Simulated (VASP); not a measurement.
# LiNbO3 (R3c) in VASP: further runs

LiNbO3 is run at these levels: PBE; tasks: single point.

Everything below comes from runs of VASP 6.6.1. Logs are shortened: lines on timing, memory, paths and dates and some standing lists are left out, and cuts for length are marked.

## (1) The cell of the first run

It takes space group R3c (No. 161, trigonal). Conventional cell: a = 5.080 Å, b = 5.080 Å, c = 14.164 Å, α = 90.00°, β = 90.00°, γ = 120.00°. Li (site symmetry 3) has 6 O at 2.05 to 2.25 Å within 2.7 Å. Within 2.5 Å of Nb (site symmetry 3) lie 6 O at 1.86 to 2.15 Å. Within 2.5 Å of O (site symmetry 1) lie 2 Nb at 1.86 to 2.15 Å and 2 Li at 2.05 to 2.25 Å.

## (2) Single point, PBE (10.55 Å³/atom)

INCAR reads:

```
SYSTEM = LiNbO3
  PREC = Accurate
  ENCUT = 520
  EDIFF = 1E-7
  ISMEAR = 0
  SIGMA = 0.05
  LREAL = .FALSE.
  LASPH = .TRUE.
  NELM = 100
  ALGO = Normal
  ISIF = 2
  LWAVE = .FALSE.
  LCHARG = .FALSE.
  GGA = PE
  NBANDS = 45
```

KPOINTS reads:

```
Automatic mesh
0
G
  6 6 6
  0 0 0
```

POSCAR reads:

```
LiNbO3
1.0
    2.5397685964      1.4663360828      4.7214298207
   -2.5397685964      1.4663360828      4.7214298207
    0.0000000000     -2.9326721656      4.7214298207
Li Nb O
2 2 6
Direct
    0.2815913687      0.2815913687      0.2815913687
    0.7815913687      0.7815913687      0.7815913687
    0.0004900497      0.0004900497      0.0004900497
    0.5004900497      0.5004900497      0.5004900497
    0.1104619503      0.3580262714      0.7211003599
    0.7211003599      0.1104619503      0.3580262714
    0.3580262714      0.7211003599      0.1104619503
    0.2211003599      0.8580262714      0.6104619503
    0.8580262714      0.6104619503      0.2211003599
    0.6104619503      0.2211003599      0.8580262714
```

Potentials or basis: VASP PAW PBE potentials, release 64 (Li_sv, Nb_sv, O).

Started as:

```
$ cat potpaw_PBE.64/Li_sv/POTCAR potpaw_PBE.64/Nb_sv/POTCAR potpaw_PBE.64/O/POTCAR > POTCAR
$ mpirun -np 1 vasp_std > vasp.out
```

OUTCAR:

```text
SYSTEM = LiNbO3
   PREC = Accurate
   ENCUT = 520
   EDIFF = 1E-7
   ISMEAR = 0
   LREAL = .FALSE.
   LASPH = .TRUE.
   NELM = 100
   ISIF = 2
   GGA = PE

 ion  position               nearest neighbor table
   1  0.282  0.282  0.282-   8 2.05  10 2.05   9 2.05   5 2.25   7 2.25   6 2.25
   2  0.782  0.782  0.782-   7 2.05   6 2.05   5 2.05   9 2.25   8 2.25  10 2.25
   3  0.000  0.000  0.000-   5 1.86   6 1.86   7 1.86   9 2.15   8 2.15  10 2.15
   4  0.500  0.500  0.500-   9 1.86  10 1.86   8 1.86   5 2.15   7 2.15   6 2.15
   5  0.110  0.358  0.721-   3 1.86   2 2.05   4 2.15   1 2.25
   6  0.721  0.110  0.358-   3 1.86   2 2.05   4 2.15   1 2.25
   7  0.358  0.721  0.110-   3 1.86   2 2.05   4 2.15   1 2.25
   8  0.221  0.858  0.610-   4 1.86   1 2.05   3 2.15   2 2.25
   9  0.858  0.610  0.221-   4 1.86   1 2.05   3 2.15   2 2.25
  10  0.610  0.221  0.858-   4 1.86   1 2.05   3 2.15   2 2.25

  LATTYP: Found a trigonal (rhomboedric) cell.
 ALAT       =     5.5580990980
 COS(alpha) =     0.5823949690

  Lattice vectors:

 A1 = (   2.5397685964,   1.4663360828,   4.7214298207)
 A2 = (  -2.5397685964,   1.4663360828,   4.7214298207)
 A3 = (   0.0000000000,  -2.9326721656,   4.7214298207)

Analysis of symmetry for initial positions (statically):
=====================================================================
 Subroutine PRICEL returns:
 Original cell was already a primitive cell.

 Routine SETGRP: Setting up the symmetry group for a
 trigonal (rhombohedral) supercell.

 Subroutine GETGRP returns: Found  6 space group operations
 (whereof  3 operations were pure point group operations)
 out of a pool of 12 trial point group operations.

The static configuration has the point symmetry C_3 .
 The point group associated with its full space group is C_3v.

Analysis of symmetry for dynamics (positions and initial velocities):
=====================================================================
 Subroutine PRICEL returns:
 Original cell was already a primitive cell.

 Routine SETGRP: Setting up the symmetry group for a
 trigonal (rhombohedral) supercell.

 Subroutine GETGRP returns: Found  6 space group operations
 (whereof  3 operations were pure point group operations)
 out of a pool of 12 trial point group operations.

The dynamic configuration has the point symmetry C_3 .
 The point group associated with its full space group is C_3v.

 Subroutine INISYM returns: Found  6 space group operations
 (whereof  3 operations are pure point group operations),
 and found     1 'primitive' translations

----------------------------------------------------------------------------------------

                                     Primitive cell

  volume of cell :     105.5000

  direct lattice vectors                    reciprocal lattice vectors
     2.539768596  1.466336083  4.721429821     0.196868329  0.113661983  0.070600082
    -2.539768596  1.466336083  4.721429821    -0.196868329  0.113661983  0.070600082
     0.000000000 -2.932672166  4.721429821     0.000000000 -0.227323966  0.070600082

  length of vectors
     5.558099098  5.558099098  5.558099098     0.238034781  0.238034781  0.238034781

  position of ions in fractional coordinates (direct lattice)
     0.281591369  0.281591369  0.281591369
     0.781591369  0.781591369  0.781591369
     0.000490050  0.000490050  0.000490050
     0.500490050  0.500490050  0.500490050
     0.110461950  0.358026271  0.721100360
     0.721100360  0.110461950  0.358026271
     0.358026271  0.721100360  0.110461950
     0.221100360  0.858026271  0.610461950
     0.858026271  0.610461950  0.221100360
     0.610461950  0.221100360  0.858026271

  ion indices of the primitive-cell ions
   primitive index   ion index
                 1           1
                 2           2
                 3           3
                 4           4
                 5           5
                 6           6
                 7           7
                 8           8
                 9           9
                10          10

----------------------------------------------------------------------------------------

 KPOINTS: Automatic mesh

Automatic generation of k-mesh.
 Grid dimensions read from file:
 generate k-points for:    6    6    6

 Generating k-lattice:

  Cartesian coordinates                     Fractional coordinates (reciprocal lattice)
     0.032811388  0.018943664  0.011766680     0.166666667 -0.000000000  0.000000000
    -0.032811388  0.018943664  0.011766680    -0.000000000  0.166666667  0.000000000
     0.000000000 -0.037887328  0.011766680     0.000000000  0.000000000  0.166666667

  Length of vectors
     0.039672464  0.039672464  0.039672464

  Shift w.r.t. Gamma in fractional coordinates (k-lattice)
     0.000000000  0.000000000  0.000000000

 Subroutine IBZKPT returns following result:
 ===========================================

 Found     32 irreducible k-points:

 Following reciprocal coordinates:
            Coordinates               Weight
  0.000000  0.000000  0.000000      1.000000
  0.166667 -0.000000  0.000000      6.000000
  0.333333 -0.000000  0.000000      6.000000
  0.500000  0.000000 -0.000000      3.000000
  0.166667  0.166667  0.000000      6.000000
  0.333333  0.166667 -0.000000     12.000000
[... 16 lines left out ...]
  0.500000  0.500000  0.166667      6.000000
 -0.333333  0.500000  0.166667     12.000000
 [... further k-points ...]
   k-points           NKPTS =     32   k-points in BZ     NKDIM =     32   number of bands    NBANDS=     45
   number of dos      NEDOS =    301   number of ions     NIONS =     10
   total plane-waves  NPLWV =  74088
   dimension x,y,z NGX =    42 NGY =   42 NGZ =   42
   dimension x,y,z NGXF=    84 NGYF=   84 NGZF=   84
   ions per type =               2   2   6
   NGX,Y,Z   is equivalent  to a cutoff of  12.56, 12.56, 12.56 a.u.
   NGXF,Y,Z  is equivalent  to a cutoff of  25.12, 25.12, 25.12 a.u.
 SYSTEM =  LiNbO3
   PREC   = accura    normal or accurate (medium, high low for compatibility)
   ISTART =      0    job   : 0-new  1-cont  2-samecut
   ICHARG =      2    charge: 1-file 2-atom 10-const
   ISPIN  =      1    spin polarized calculation?
   LNONCOLLINEAR =      F non collinear calculations
   LSORBIT =      F    spin-orbit coupling
   LASPH  =      T    aspherical Exc in radial PAW
   ENCUT  =  520.0 eV  38.22 Ry    6.18 a.u.  10.33 10.33 10.33*2*pi/ulx,y,z
   NELM   =    100;   NELMIN=  2; NELMDL= -5     # of ELM steps
   EDIFF  = 0.1E-06   stopping-criterion for ELM
   LREAL  =      F    real-space projection
   EDIFFG = 0.1E-05   stopping-criterion for IOM
   NSW    =      0    number of steps for IOM
   IBRION =     -1    ionic relax: 0-MD 1-quasi-New 2-CG
   NFREE  =      0    steps in history (QN), initial steepest desc. (CG)
   ISIF   =      2    stress and relaxation
   ISYM   =      2    0-nonsym 1-usesym 2-fastsym
   POTIM  = 0.5000    time-step for ionic-motion
   TEBEG  =    0.0;   TEEND  =   0.0 temperature during run
   PSTRESS=    0.0 pullay stress
   NELECT =      68.0000    total number of electrons
   NUPDOWN=      -1.0000    fix difference up-down
   EMIN   =  10.00;   EMAX   =-10.00  energy-range for DOS
   EFERMI =   0.00;   METHOD = LEGACY
   ISMEAR =     0;   SIGMA  =   0.05  broadening in eV -4-tet -1-fermi 0-gaus
   EFERMI_NEDOS =   21; number of points for ismear=-14 and -15
   IALGO  =     38    algorithm
   IMIX   =      4    mixing-type and parameters
     AMIX     =   0.40;   BMIX     =  1.00
     AMIX_MAG =   1.60;   BMIX_MAG =  1.00
  volume/ion in A,a.u.               =      10.55        71.19
  Fermi-wavevector in a.u.,A,eV,Ry     =   1.414144  2.672345 27.208977  1.999803
  Thomas-Fermi vector in A             =   2.535717
   LORBIT       =      0    0 simple, 1 ext, 2 COOP (PROOUT), +10 PAW based schemes
   GGA     = PE    functional components
   LHFCALC =     F    Hartree Fock is set to
   AEXX    =    0.0000 exact exchange contribution
   IVDW    =     0    specifies the selected vdW correction
   LEPSILON=     F    determine dielectric tensor
   LRPA    =     F    only Hartree local field effects (RPA)
 non-spin polarized calculation
 Gauss-broadening in eV      SIGMA  =   0.05
  energy-cutoff  :      520.00
  volume of cell :      105.50
 maximum number of plane-waves:      2856
 NGX is ok and might be reduce to    42

 number of electron      67.9999987 magnetization

 Free energy of the ion-electron system (eV)
  ---------------------------------------------------
  ext. energy  EPLUGINS =         0.00000000
  ---------------------------------------------------
  free energy    TOTEN  =       -79.91608963 eV

  energy without entropy =      -79.91608963  energy(sigma->0) =      -79.91608963

 E-fermi :   3.9289     XC(G=0): -10.8253

 val. band max:        3.6180581281   @ k =   0.0000   0.0000   0.0000
 cond. band min:       7.3284347194   @ k =   0.1667   0.1667   0.0000
 fundamental gap:      3.7103765913
 Fermi energy:         3.9288686169

 k-point     1 :       0.0000    0.0000    0.0000
  band No.  band energies     occupation
      1     -50.4577      2.00000
      2     -50.4421      2.00000
      3     -38.9824      2.00000
      4     -38.9799      2.00000
      5     -26.8092      2.00000
      6     -26.8092      2.00000
[... 37 lines left out ...]
     44      13.6870      0.00000
     45      13.8841      0.00000

 k-point     2 :       0.1667   -0.0000    0.0000
  band No.  band energies     occupation
      1     -50.4567      2.00000
      2     -50.4431      2.00000
      3     -38.9823      2.00000
      4     -38.9801      2.00000
      5     -26.8007      2.00000
      6     -26.7993      2.00000
[... 37 lines left out ...]
     44      13.6028      0.00000
     45      13.6525      0.00000

 k-point     3 :       0.3333   -0.0000    0.0000
  band No.  band energies     occupation
      1     -50.4538      2.00000
      2     -50.4459      2.00000
      3     -38.9819      2.00000
      4     -38.9805      2.00000
      5     -26.7757      2.00000
      6     -26.7717      2.00000
[... 37 lines left out ...]
     44      13.4327      0.00000
     45      13.4429      0.00000

 k-point     4 :       0.5000    0.0000   -0.0000
  band No.  band energies     occupation
      1     -50.4498      2.00000
      2     -50.4498      2.00000
      3     -38.9812      2.00000
      4     -38.9812      2.00000
      5     -26.7379      2.00000
      6     -26.7379      2.00000
[... 901 lines left out ...]
     44      13.3365      0.00000
     45      13.5464      0.00000

 k-point    23 :       0.5000    0.5000    0.1667
  band No.  band energies     occupation
      1     -50.4521      2.00000
      2     -50.4476      2.00000
      3     -38.9816      2.00000
      4     -38.9808      2.00000
      5     -26.8088      2.00000
      6     -26.7982      2.00000
[... 37 lines left out ...]
     44      13.3151      0.00000
     45      13.8152      0.00000

 k-point    24 :      -0.3333    0.5000    0.1667
  band No.  band energies     occupation
      1     -50.4511      2.00000
      2     -50.4485      2.00000
      3     -38.9815      2.00000
      4     -38.9810      2.00000
      5     -26.8110      2.00000
      6     -26.8091      2.00000
[... 37 lines left out ...]
     44      13.2674      0.00000
     45      14.1760      0.00000

 [... further k-points ...]
[... 5 lines left out ...]
  --------------------------------------------------------------------------------------
  -------------------------------------------------------------------------------------
  Total        6.2561705      6.2561705      1.9835544      0.0000000      0.0000000      0.0000000
  in kB       95.0094266     95.0094266     30.1232787      0.0000000      0.0000000      0.0000000
  external PRESSURE =      73.3807106 kB  Pullay stress =       0.0000000 kB

 VOLUME and BASIS-vectors are now :
 -----------------------------------------------------------------------------
  energy-cutoff  :      520.00
  volume of cell :      105.50
      direct lattice vectors                 reciprocal lattice vectors
     2.539768596  1.466336083  4.721429821     0.196868329  0.113661983  0.070600082
    -2.539768596  1.466336083  4.721429821    -0.196868329  0.113661983  0.070600082
     0.000000000 -2.932672166  4.721429821     0.000000000 -0.227323966  0.070600082

 POSITION                                       TOTAL-FORCE (eV/Angst)
 -----------------------------------------------------------------------------------
      0.00000      0.00000      3.98854         0.000000     -0.000000      0.045393
      0.00000      0.00000     11.07069         0.000000     -0.000000      0.045393
      0.00000      0.00000      0.00694         0.000000     -0.000000     -0.505394
      0.00000      0.00000      7.08909         0.000000     -0.000000     -0.505394
     -0.62876     -1.42779      5.61656        -0.375851      0.397640      0.153334
      1.55088      0.16938      5.61656        -0.156440     -0.524316      0.153334
     -0.92212      1.25841      5.61656         0.532292      0.126677      0.153334
     -1.61764     -0.20792      7.97727        -0.532292      0.126677      0.153334
      0.62876      1.50488      7.97727         0.375851      0.397640      0.153334
      0.98889     -1.29696      7.97727         0.156440     -0.524316      0.153334
 -----------------------------------------------------------------------------------
    total drift:                               -0.000000      0.000000     -0.000504

  FREE ENERGIE OF THE ION-ELECTRON SYSTEM (eV)
  ---------------------------------------------------
  free  energy   TOTEN  =       -79.9160896316 eV

  energy  without entropy=      -79.9160896316  energy(sigma->0) =      -79.91608963
```

It took 2.4 min on 1 thread of Intel Xeon 6975P-C (Granite Rapids), shared host; peak memory 0.31 GiB.

What came out:

- Free energy: -79.9161 eV
- Largest force: 0.568 eV/Å
- Band gap on the k mesh: 3.71 eV (least direct gap 3.72 eV)

Forces on the atoms (eV/Å):
```
Li   0.000  0.000  0.045
Li   0.000  0.000  0.045
Nb   0.000  0.000 -0.505
Nb   0.000  0.000 -0.505
O   -0.376  0.398  0.153
O   -0.156 -0.524  0.153
O    0.532  0.127  0.153
O   -0.532  0.127  0.153
O    0.376  0.398  0.153
O    0.156 -0.524  0.153
```

Caveat: the cutoff is under 1.25 times the usual one of these potentials, so pressure, stress and relaxed cells hold a basis-set (Pulay) error.

## (3) Single point, PBE (11.77 Å³/atom)

This run uses another cell than the first one, of 11.77 Å³/atom.

INCAR reads:

```
PREC = Accurate ; ENCUT = 520
EDIFF = 1E-6 ; ISMEAR = 0
SIGMA = 0.05 ; LREAL = False
LASPH = True ; NELM = 60
ALGO = Normal ; ISIF = 2
LWAVE = False ; LCHARG = False
GGA = PE ; NBANDS = 45
```

KPOINTS reads:

```
regular mesh
0
Gamma
  6 6 6
```

POSCAR, as its differences from that of step 2:

```diff
@@ -2,5 +2,5 @@
 1.0
-    2.5397685964      1.4663360828      4.7214298207
-   -2.5397685964      1.4663360828      4.7214298207
-    0.0000000000     -2.9326721656      4.7214298207
+    2.6341195606      1.5208096374      4.8968282631
+   -2.6341195606      1.5208096374      4.8968282631
+    0.0000000000     -3.0416192747      4.8968282631
 Li Nb O
```

Potentials or basis: VASP PAW PBE potentials, release 64 (Li_sv, Nb_sv, O).

Started as:

```
$ cat potpaw_PBE.64/Li_sv/POTCAR potpaw_PBE.64/Nb_sv/POTCAR potpaw_PBE.64/O/POTCAR > POTCAR
$ mpirun -np 1 vasp_std > vasp.out
```

It took 3.3 min on 1 thread of AMD EPYC 9R45 (Zen 5), shared host; peak memory 0.35 GiB.

Results (log left out):

```
Free energy            : -79.6566 eV
Largest force          : 0.858 eV/Å
Band gap on the k mesh : 3.21 eV (least direct gap 3.22 eV)
```

Forces in eV/Å, atoms in the order of the input:
```
Li   0.000  0.000  0.026
Li   0.000  0.000  0.026
Nb   0.000  0.000  0.787
Nb   0.000  0.000  0.787
O    0.489 -0.651 -0.271
O    0.319  0.749 -0.271
O   -0.808 -0.098 -0.271
O    0.808 -0.098 -0.271
O   -0.489 -0.651 -0.271
O   -0.319  0.749 -0.271
```

Levels at points of the mesh, in eV from the valence-band top:
| k point | band 32 | band 33 | band 34 | band 35 | band 36 | band 37 |
| --- | --- | --- | --- | --- | --- | --- |
| (0.00, 0.00, 0.00) | -0.57 | 0.00 | 0.00 | 3.22 | 3.22 | 3.73 |
| (0.50, 0.00, 0.00) | -0.34 | -0.24 | -0.24 | 3.44 | 3.44 | 4.19 |
| (0.50, 0.50, 0.00) | -0.67 | -0.51 | -0.19 | 3.31 | 3.69 | 4.04 |
| (0.50, 0.50, 0.50) | -0.28 | -0.28 | -0.28 | 4.15 | 4.15 | 4.27 |

Caveat: the cutoff is under 1.25 times the usual one of these potentials, so pressure, stress and relaxed cells hold a basis-set (Pulay) error.

## (4) Single point, PBE (11.77 Å³/atom)

This run uses another cell than the first one, of 11.77 Å³/atom.

INCAR reads:

```
PREC = Accurate
ENCUT = 520
EDIFF = 1E-7
ISMEAR = 0
SIGMA = 0.05
LREAL = F
LASPH = T
NELM = 100
ALGO = Normal
ISIF = 2
LWAVE = F
LCHARG = F
GGA = PE
NBANDS = 45
```

KPOINTS reads:

```
Automatic mesh
0
Gamma
  6 6 6
```

POSCAR, as its differences from that of step 3:

```diff
@@ -2,5 +2,5 @@
 1.0
-    2.6341195606      1.5208096374      4.8968282631
-   -2.6341195606      1.5208096374      4.8968282631
-    0.0000000000     -3.0416192747      4.8968282631
+    2.6910299318      1.5536668555      4.6919003870
+   -2.6910299318      1.5536668555      4.6919003870
+    0.0000000000     -3.1073337110      4.6919003870
 Li Nb O
```

Started as:

```
$ cat potpaw_PBE.64/Li_sv/POTCAR potpaw_PBE.64/Nb_sv/POTCAR potpaw_PBE.64/O/POTCAR > POTCAR
$ mpirun -np 1 vasp_std > vasp.out
```

Wall time 2.8 min (1 thread of AMD EPYC 9R45 (Zen 5), shared host); peak memory 0.3 GiB.

Results (log left out):

| Quantity | Value |
| --- | --- |
| Free energy | -79.5910 eV |
| Largest force | 0.983 eV/Å |
| Band gap on the k mesh | 3.17 eV (least direct gap 3.22 eV) |

Forces on the atoms (eV/Å):
```
Li   0.000  0.000 -0.030
Li   0.000  0.000 -0.030
Nb   0.000  0.000  0.701
Nb   0.000  0.000  0.701
O    0.668 -0.686 -0.224
O    0.260  0.921 -0.224
O   -0.928 -0.235 -0.224
O    0.928 -0.235 -0.224
O   -0.668 -0.686 -0.224
O   -0.260  0.921 -0.224
```

Levels at points of the mesh, in eV from the valence-band top:
```
           k point  band 30  band 31  band 32  band 33  band 34  band 35  band 36  band 37  band 38  band 39
(0.00, 0.00, 0.00)    -0.64    -0.50    -0.49     0.00     0.00     3.22     3.22     3.54     4.50     4.50
(0.50, 0.00, 0.00)    -0.33    -0.28    -0.28    -0.18    -0.18     3.42     3.42     4.15     4.15     4.34
(0.50, 0.50, 0.00)    -0.97    -0.74    -0.55    -0.52    -0.19     3.27     3.66     4.06     4.09     4.59
(0.50, 0.50, 0.50)    -0.57    -0.31    -0.31    -0.31    -0.31     4.00     4.00     4.25     4.25     4.25
```

Caveat: the cutoff is under 1.25 times the usual one of these potentials, so pressure, stress and relaxed cells hold a basis-set (Pulay) error.

## (5) Overview

```tsv
cell	gap on the mesh (eV)	largest force (eV/Å)
a = 5.558 Å, angles 54.4°, 10 atoms	3.71	0.57
a = 5.765 Å, angles 54.4°, 10 atoms	3.21	0.86
a = 5.628 Å, angles 57.1°, 10 atoms	3.17	0.98
```

Alike in all rows: task single point; level PBE; potentials or basis VASP PAW PBE potentials, release 64 (Li_sv, Nb_sv, O); no spin polarisation; k mesh 6 × 6 × 6; cutoff (eV) 520; smearing gaussian 0.05 eV.

Caveats: the cutoff is under 1.25 times the usual one of these potentials, so pressure, stress and relaxed cells hold a basis-set (Pulay) error.

Absolute energies hang on the potentials; compare differences alone.
